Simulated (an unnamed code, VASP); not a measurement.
**Two plane-wave programs on SiC**

File POSCAR:

```
SiC
1.0
   -3.0759982064      0.0000000000      0.0000000000
   -1.5379991032     -2.6638925888      0.0000000000
   -2.6913446307     -1.5538485470     10.0960000000
Si C
4 4
Direct
   -0.0479990417     -0.0479990417      0.6537500000
    0.2436509583      0.2436509583      0.1537500000
    0.1395092917      0.1395092917      0.9037500000
    0.4311592917      0.4311592917      0.4037500000
   -0.1602842917     -0.1602842917      0.8462500000
    0.1313657083      0.1313657083      0.3462500000
    0.6105240417      0.6105240417      0.0962500000
    0.3188740417      0.3188740417      0.5962500000
```

The input INCAR.step1:

```
SYSTEM = SiC
  ALGO = Normal
  EDIFF = 1E-4
  ENCUT = 520
  GGA = PE
  ISMEAR = 0
  LASPH = .True.
  LCHARG = .False.
  LREAL = .False.
  LWAVE = .True.
  NBANDS = 26
  NELM = 60
  PREC = Accurate
  SIGMA = 0.05
```

Contents of INCAR.step2:

```
SYSTEM = SiC
  ALGO = Normal
  EDIFF = 1E-6
  ENCUT = 520
  ISIF = 2
  ISMEAR = 0
  ISTART = 1
  LASPH = .True.
  LCHARG = .False.
  LMIXTAU = .True.
  LREAL = .False.
  LWAVE = .False.
  METAGGA = R2SCAN
  NBANDS = 26
  NELM = 60
  PREC = Accurate
  SIGMA = 0.05
```

Contents of KPOINTS:

```
k-points
0
Gamma
  8 8 3
  0 0 0
```

Input for the unnamed code:

```yaml
crystal:
  lattice:
    - [-3.0759982064, 0.0, 0.0]
    - [-1.5379991032, -2.6638925888, 0.0]
    - [-2.6913446307, -1.553848547, 10.096]
  atoms:
    - { symbol: Si, position: [-0.0479990417, -0.0479990417, 0.65375] }
    - { symbol: Si, position: [0.2436509583, 0.2436509583, 0.15375] }
    - { symbol: Si, position: [0.1395092917, 0.1395092917, 0.90375] }
    - { symbol: Si, position: [0.4311592917, 0.4311592917, 0.40375] }
    - { symbol: C, position: [-0.1602842917, -0.1602842917, 0.84625] }
    - { symbol: C, position: [0.1313657083, 0.1313657083, 0.34625] }
    - { symbol: C, position: [0.6105240417, 0.6105240417, 0.09625] }
    - { symbol: C, position: [0.3188740417, 0.3188740417, 0.59625] }
basis:
  ecutwfc: 500
kpoints:
  mp_grid: { grid: [8, 8, 3] }
hamiltonian:
  xc: r2scan
scf:
  occupations: { method: gaussian, width: 0.05 }
output:
  forces: true
  stress: true
  eigenvalues: true
  write_density: true
  write_potential: true
  elf: true
  volumetric_format: npy
```

Alike in both runs: task single point; functional r2SCAN; k mesh 8 × 8 × 3; occupations gaussian, width 0.05 eV; no spin polarisation.

```csv
,VASP,unnamed code
version,VASP 6.6.1,unnamed code
potentials or method,"VASP PAW PBE potentials, release 64 (Si, C)","scalar-relativistic, plane waves, PAW"
plane-wave cutoff (eV),520,500
valence electrons in the cell,32,32
```

|  | VASP | unnamed code | unnamed code less VASP |
| --- | --- | --- | --- |
| gap on the k mesh at the Fermi level (eV) | 0.37 | 0.38 | +0.006 |
| least direct gap on the mesh (eV) | 0.78 | 0.79 | +0.006 |
| pressure (GPa) | 0.1 | 0.2 | +0.14 |
| traceless stress, the component that is largest in VASP (GPa) | 8.02 | 8.02 | -0.005 |
| rms of the force components (eV/Å) | 0.608 | 0.609 | +0.0018 |

VASP's potentials were made for PBE, not for r2SCAN. Atom by atom the forces differ by 0.007 eV/Å (rms over components).

Time and hardware:

|  | unnamed code | VASP |
| --- | --- | --- |
| wall time | 33 s | not given |
| run on | 2 threads | 1 core |
| processor | Intel Xeon at 2.5 GHz (Skylake/Cascade Lake) | AMD EPYC 7R13 (Zen 3) |
| launch command | `dft run input.yaml --threads 2 --pin off --max-ram 5120MiB --backend cpu --events-out ev --progress --plain --runs-dir out` | `mpirun -np 1 vasp_std > vasp.out` |

Each run was timed once on a shared host, so it is rough. A time includes anything else that the run computed. The unnamed code was a development build. These times show the scale of the cost.
